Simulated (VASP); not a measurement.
# TaBiO (P3m1) in VASP: notebook, part 2 of 2

VASP 6.6.1. The steps go on from the part before.

## (3) Single point, PBE

This run uses another cell than the first one, of 20.03 Å³/atom.

Contents of INCAR:

```
PREC = Accurate
ENCUT = 600
EDIFF = 1E-6
ISMEAR = 0
SIGMA = 0.15
LREAL = False
LASPH = True
NELM = 120
ALGO = Normal
ISIF = 2
LWAVE = False
LCHARG = False
GGA = PE
NBANDS = 23
GGA_COMPAT = False
```

Contents of KPOINTS:

```
Automatic mesh
0
Gamma
  5 5 3
```

Contents of POSCAR:

```
TaBiO
1.0
    3.2011136211      0.0000000000      0.0000000000
   -1.6005568105      2.7722457162      0.0000000000
    0.0000000000      0.0000000000      6.7727018095
Ta Bi O
1 1 1
Direct
    0.3333333333      0.6666666667      1.0691944423
    0.0000000000      0.0000000000      0.7091796050
    0.6666666667      0.3333333333      0.2216269627
```

Potentials or basis: VASP PAW PBE potentials, release 64 (Ta_pv, Bi_d, O).

The run is started by

```
$ cat potpaw_PBE.64/Ta_pv/POTCAR potpaw_PBE.64/Bi_d/POTCAR potpaw_PBE.64/O/POTCAR > POTCAR
$ mpirun -np 1 vasp_std > vasp.out
```

OUTCAR:

```text
PREC = Accurate
   ENCUT = 600
   EDIFF = 1E-6
   ISMEAR = 0
   LREAL = False
   LASPH = True
   NELM = 120
   ISIF = 2
   GGA = PE

 ion  position               nearest neighbor table
   1  0.333  0.667  0.069-   3 2.12   3 2.12   3 2.12   2 3.06   2 3.06   2 3.06
   2  0.000  0.000  0.709-   1 3.06   1 3.06   1 3.06
   3  0.667  0.333  0.222-   1 2.12   1 2.12   1 2.12

  LATTYP: Found a hexagonal cell.
 ALAT       =     3.2011136211
 C/A-ratio  =     2.1157330264

  Lattice vectors:

 A1 = (   3.2011136211,   0.0000000000,   0.0000000000)
 A2 = (  -1.6005568105,   2.7722457162,   0.0000000000)
 A3 = (   0.0000000000,   0.0000000000,   6.7727018095)

Analysis of symmetry for initial positions (statically):
=====================================================================
 Subroutine PRICEL returns:
 Original cell was already a primitive cell.

 Routine SETGRP: Setting up the symmetry group for a
 hexagonal supercell.

 Subroutine GETGRP returns: Found  6 space group operations
 (whereof  6 operations were pure point group operations)
 out of a pool of 24 trial point group operations.

The static configuration has the point symmetry C_3v.

Analysis of symmetry for dynamics (positions and initial velocities):
=====================================================================
 Subroutine PRICEL returns:
 Original cell was already a primitive cell.

 Routine SETGRP: Setting up the symmetry group for a
 hexagonal supercell.

 Subroutine GETGRP returns: Found  6 space group operations
 (whereof  6 operations were pure point group operations)
 out of a pool of 24 trial point group operations.

The dynamic configuration has the point symmetry C_3v.

 Subroutine INISYM returns: Found  6 space group operations
 (whereof  6 operations are pure point group operations),
 and found     1 'primitive' translations

----------------------------------------------------------------------------------------

                                     Primitive cell

  volume of cell :      60.1028

  direct lattice vectors                    reciprocal lattice vectors
     3.201113621  0.000000000  0.000000000     0.312391286  0.180359193  0.000000000
    -1.600556811  2.772245716  0.000000000     0.000000000  0.360718386  0.000000000
     0.000000000  0.000000000  6.772701810     0.000000000  0.000000000  0.147651562

  length of vectors
     3.201113621  3.201113621  6.772701810     0.360718386  0.360718386  0.147651562

  position of ions in fractional coordinates (direct lattice)
     0.333333333  0.666666667  0.069194442
     0.000000000  0.000000000  0.709179605
     0.666666667  0.333333333  0.221626963

  ion indices of the primitive-cell ions
   primitive index   ion index
                 1           1
                 2           2
                 3           3

----------------------------------------------------------------------------------------

 KPOINTS: Automatic mesh

Automatic generation of k-mesh.
 Grid dimensions read from file:
 generate k-points for:    5    5    3

 Generating k-lattice:

  Cartesian coordinates                     Fractional coordinates (reciprocal lattice)
     0.062478257  0.036071839  0.000000000     0.200000000  0.000000000  0.000000000
     0.000000000  0.072143677  0.000000000     0.000000000  0.200000000  0.000000000
     0.000000000  0.000000000  0.049217187     0.000000000  0.000000000  0.333333333

  Length of vectors
     0.072143677  0.072143677  0.049217187

  Shift w.r.t. Gamma in fractional coordinates (k-lattice)
     0.000000000  0.000000000  0.000000000

 Subroutine IBZKPT returns following result:
 ===========================================

 Found     12 irreducible k-points:

 Following reciprocal coordinates:
            Coordinates               Weight
  0.000000  0.000000  0.000000      1.000000
  0.200000 -0.000000  0.000000      6.000000
  0.400000  0.000000  0.000000      6.000000
  0.200000  0.200000  0.000000      6.000000
  0.400000  0.200000  0.000000      6.000000
  0.000000  0.000000  0.333333      2.000000
  0.200000 -0.000000  0.333333      6.000000
  0.000000  0.200000  0.333333      6.000000
  0.400000  0.000000  0.333333      6.000000
  0.000000  0.400000  0.333333      6.000000
  0.200000  0.200000  0.333333     12.000000
  0.400000  0.200000  0.333333     12.000000
   k-points           NKPTS =     12   k-points in BZ     NKDIM =     12   number of bands    NBANDS=     23
   number of dos      NEDOS =    301   number of ions     NIONS =      3
   total plane-waves  NPLWV =  42336
   dimension x,y,z NGX =    28 NGY =   28 NGZ =   54
   dimension x,y,z NGXF=    56 NGYF=   56 NGZF=  108
   ions per type =               1   1   1
   NGX,Y,Z   is equivalent  to a cutoff of  14.54, 14.54, 13.26 a.u.
   NGXF,Y,Z  is equivalent  to a cutoff of  29.08, 29.08, 26.51 a.u.
 SYSTEM =  unknown system
   PREC   = accura    normal or accurate (medium, high low for compatibility)
   ISTART =      0    job   : 0-new  1-cont  2-samecut
   ICHARG =      2    charge: 1-file 2-atom 10-const
   ISPIN  =      1    spin polarized calculation?
   LNONCOLLINEAR =      F non collinear calculations
   LSORBIT =      F    spin-orbit coupling
   LASPH  =      T    aspherical Exc in radial PAW
   ENCUT  =  600.0 eV  44.10 Ry    6.64 a.u.   6.39  6.39 13.53*2*pi/ulx,y,z
   NELM   =    120;   NELMIN=  2; NELMDL= -5     # of ELM steps
   EDIFF  = 0.1E-05   stopping-criterion for ELM
   LREAL  =      F    real-space projection
   EDIFFG = 0.1E-04   stopping-criterion for IOM
   NSW    =      0    number of steps for IOM
   IBRION =     -1    ionic relax: 0-MD 1-quasi-New 2-CG
   NFREE  =      0    steps in history (QN), initial steepest desc. (CG)
   ISIF   =      2    stress and relaxation
   ISYM   =      2    0-nonsym 1-usesym 2-fastsym
   POTIM  = 0.5000    time-step for ionic-motion
   TEBEG  =    0.0;   TEEND  =   0.0 temperature during run
   PSTRESS=    0.0 pullay stress
   NELECT =      32.0000    total number of electrons
   NUPDOWN=      -1.0000    fix difference up-down
   EMIN   =  10.00;   EMAX   =-10.00  energy-range for DOS
   EFERMI =   0.00;   METHOD = LEGACY
   ISMEAR =     0;   SIGMA  =   0.15  broadening in eV -4-tet -1-fermi 0-gaus
   EFERMI_NEDOS =   21; number of points for ismear=-14 and -15
   IALGO  =     38    algorithm
   IMIX   =      4    mixing-type and parameters
     AMIX     =   0.40;   BMIX     =  1.00
     AMIX_MAG =   1.60;   BMIX_MAG =  1.00
  volume/ion in A,a.u.               =      20.03       135.20
  Fermi-wavevector in a.u.,A,eV,Ry     =   1.326864  2.507410 23.954000  1.760569
  Thomas-Fermi vector in A             =   2.456220
   LORBIT       =      0    0 simple, 1 ext, 2 COOP (PROOUT), +10 PAW based schemes
   GGA     = PE    functional components
   LHFCALC =     F    Hartree Fock is set to
   AEXX    =    0.0000 exact exchange contribution
   IVDW    =     0    specifies the selected vdW correction
   LEPSILON=     F    determine dielectric tensor
   LRPA    =     F    only Hartree local field effects (RPA)
 non-spin polarized calculation
 Gauss-broadening in eV      SIGMA  =   0.15
  energy-cutoff  :      600.00
  volume of cell :       60.10
 maximum number of plane-waves:      2022
 NGX is ok and might be reduce to    28
   NGX = 13   NGY = 13   NGZ = 27

 number of electron      32.0000000 magnetization

 Free energy of the ion-electron system (eV)
  ---------------------------------------------------
  ext. energy  EPLUGINS =         0.00000000
  ---------------------------------------------------
  free energy    TOTEN  =       -23.40941905 eV

  energy without entropy =      -23.39310544  energy(sigma->0) =      -23.40126224

 E-fermi :   6.7450     XC(G=0): -10.6432

 val. band max:        6.4492058028   @ k =   0.2000   0.2000   0.0000
 cond. band min:       6.7788819795   @ k =   0.4000   0.2000   0.3333
 fundamental gap:      0.3296761767
 Fermi energy:         6.7450484331

 k-point     1 :       0.0000    0.0000    0.0000
  band No.  band energies     occupation
      1     -29.0667      2.00000
      2     -28.7775      2.00000
      3     -28.7775      2.00000
      4     -16.5104      2.00000
      5     -16.5104      2.00000
      6     -16.4428      2.00000
[... 301 lines left out ...]
     22      11.9622      0.00000
     23      14.2900      0.00000

------------------------ aborting loop because EDIFF is reached ----------------------------------------

  FORCE on cell =-STRESS in cart. coord.  units (eV):
  Direction    XX          YY          ZZ          XY          YZ          ZX
  --------------------------------------------------------------------------------------
  -------------------------------------------------------------------------------------
  Total        0.0879954      0.0879954      0.2698277      0.0000000     -0.0000000     -0.0000000
  in kB        2.3457184      2.3457184      7.1928712      0.0000000     -0.0000000     -0.0000000
  external PRESSURE =       3.9614360 kB  Pullay stress =       0.0000000 kB

 VOLUME and BASIS-vectors are now :
 -----------------------------------------------------------------------------
  energy-cutoff  :      600.00
  volume of cell :       60.10
      direct lattice vectors                 reciprocal lattice vectors
     3.201113621  0.000000000  0.000000000     0.312391286  0.180359193  0.000000000
    -1.600556811  2.772245716  0.000000000     0.000000000  0.360718386  0.000000000
     0.000000000  0.000000000  6.772701810     0.000000000  0.000000000  0.147651562

 POSITION                                       TOTAL-FORCE (eV/Angst)
 -----------------------------------------------------------------------------------
     -0.00000      1.84816      0.46863         0.000000      0.000000     -0.032463
      0.00000      0.00000      4.80306         0.000000      0.000000     -0.011421
      1.60056      0.92408      1.50101        -0.000000      0.000000      0.043884
 -----------------------------------------------------------------------------------
    total drift:                               -0.000000      0.000000     -0.000164

  FREE ENERGIE OF THE ION-ELECTRON SYSTEM (eV)
  ---------------------------------------------------
  free  energy   TOTEN  =       -23.4094190471 eV

  energy  without entropy=      -23.3931054419  energy(sigma->0) =      -23.40126224
```

OSZICAR:

```text
N       E                     dE             d eps       ncg     rms          rms(c)
DAV:   1     0.345066155802E+03    0.34507E+03   -0.18991E+04   552   0.183E+03
DAV:   2     0.467185638201E+01   -0.34039E+03   -0.32519E+03   580   0.480E+02
DAV:   3    -0.250878336665E+02   -0.29760E+02   -0.29056E+02   713   0.137E+02
DAV:   4    -0.260598771257E+02   -0.97204E+00   -0.97008E+00   615   0.264E+01
DAV:   5    -0.260926071576E+02   -0.32730E-01   -0.32727E-01   777   0.481E+00    0.173E+01
DAV:   6    -0.237402644338E+02    0.23523E+01   -0.11617E+01   619   0.254E+01    0.783E+00
DAV:   7    -0.234483075177E+02    0.29196E+00   -0.14509E+00   594   0.865E+00    0.500E+00
DAV:   8    -0.234104936647E+02    0.37814E-01   -0.32989E-01   657   0.431E+00    0.379E-01
DAV:   9    -0.234093491573E+02    0.11445E-02   -0.17469E-02   650   0.965E-01    0.212E-01
DAV:  10    -0.234093909550E+02   -0.41798E-04   -0.30093E-03   768   0.449E-01    0.549E-02
DAV:  11    -0.234093989689E+02   -0.80139E-05   -0.15566E-04   664   0.965E-02    0.338E-02
DAV:  12    -0.234094078033E+02   -0.88344E-05   -0.34514E-05   711   0.442E-02    0.113E-02
DAV:  13    -0.234094186117E+02   -0.10808E-04   -0.13884E-05   526   0.218E-02    0.412E-03
DAV:  14    -0.234094190471E+02   -0.43542E-06   -0.12647E-06   580   0.960E-03
   1 F= -.23409419E+02 E0= -.23401262E+02  d E =-.163136E-01
```

stdout:

```text
POSCAR found type information on POSCAR TaBiO
 POSCAR found :  3 types and       3 ions
 scaLAPACK will be used
 LDA part: xc-table for (Slater+PW92), standard interpolation
 POSCAR, INCAR and KPOINTS ok, starting setup
 FFT: planning ... GRIDC
 FFT: planning ... GRID_SOFT
 FFT: planning ... GRID
 WAVECAR not read
 entering main loop
```

It took 12 s on 1 thread of Intel Xeon 6975P-C (Granite Rapids), shared host; peak memory 0.21 GiB.

Results:

| Quantity | Value |
| --- | --- |
| Free energy | -23.4094 eV |
| Pressure | 0.4 GPa |
| Largest force | 0.044 eV/Å |
| Band gap on the k mesh | zero (bands 16 and 17 overlap by 0.93 eV) |

Forces in eV/Å, atoms in the order of the input:
```
Ta   0.000  0.000 -0.032
Bi   0.000  0.000 -0.011
O    0.000  0.000  0.044
```

Levels at points of the mesh, in eV from the Fermi level:
```tsv
k point	band 14	band 15	band 16	band 17	band 18	band 19
(0.00, 0.00, 0.00)	-3.84	-0.36	0.60	0.60	2.11	2.91
```

Caveat: the k points lie up to 0.45 Å⁻¹ apart, too coarse for converged energies and pressures of a metal; spin-orbit coupling is left out, which moves the levels of the heavy elements.
